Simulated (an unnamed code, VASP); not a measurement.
Two plane-wave programs on Te3Se

```
Te Se
1.0
     4.71700    0.00000    0.00000
     0.00000    4.71700    0.00000
     0.00000    0.00000    4.71700
Te Se
3 1
Direct
  0.00000 0.50000 0.50000
  0.50000 0.00000 0.50000
  0.50000 0.50000 0.00000
  0.00000 0.00000 0.00000
```

Alike in both runs: functional r2SCAN; k mesh 10 × 10 × 10; occupations gaussian, width 0.1 eV; no spin polarisation.

The unnamed code relaxed the structure, and its values are those at the end. VASP's run is a single point on that final structure, the one shown.

|  | VASP | unnamed code |
| --- | --- | --- |
| version | VASP 6.6.1 | unnamed code |
| potentials or method | VASP PAW PBE potentials, release 64 (Te, Se) | scalar-relativistic, plane waves, PAW |
| plane-wave cutoff (eV) | 550 | 500 |
| valence electrons in the cell | 24 | 64 |

|  | VASP | unnamed code | unnamed code less VASP |
| --- | --- | --- | --- |
| gap on the k mesh at the Fermi level (eV) | none | none | - |
| pressure (GPa) | -0.1 | 0.0 | +0.10 |

VASP's potentials were made for PBE, not for r2SCAN. A gap of «none» marks a metal or a gap that the smearing closes. With one functional, cell and mesh, what is left measures potentials, basis and numerics. VASP's potentials hold 24 valence electrons a cell and the unnamed code's 64, so a difference there can come from the potentials and not from the codes.

Spin-orbit coupling is off throughout.

Time and hardware:

- unnamed code: 66 s of wall time on 1 thread of an Arm Neoverse V1, started by `dft run input.yaml --threads 1 --pin off --max-ram 2560MiB --backend cpu --events-out ev --progress --plain --runs-dir out`.

Each time is that of a single run on a shared host, so it is rough. The unnamed code's time covers its whole relaxation, of 2 steps. The unnamed code was a development build.
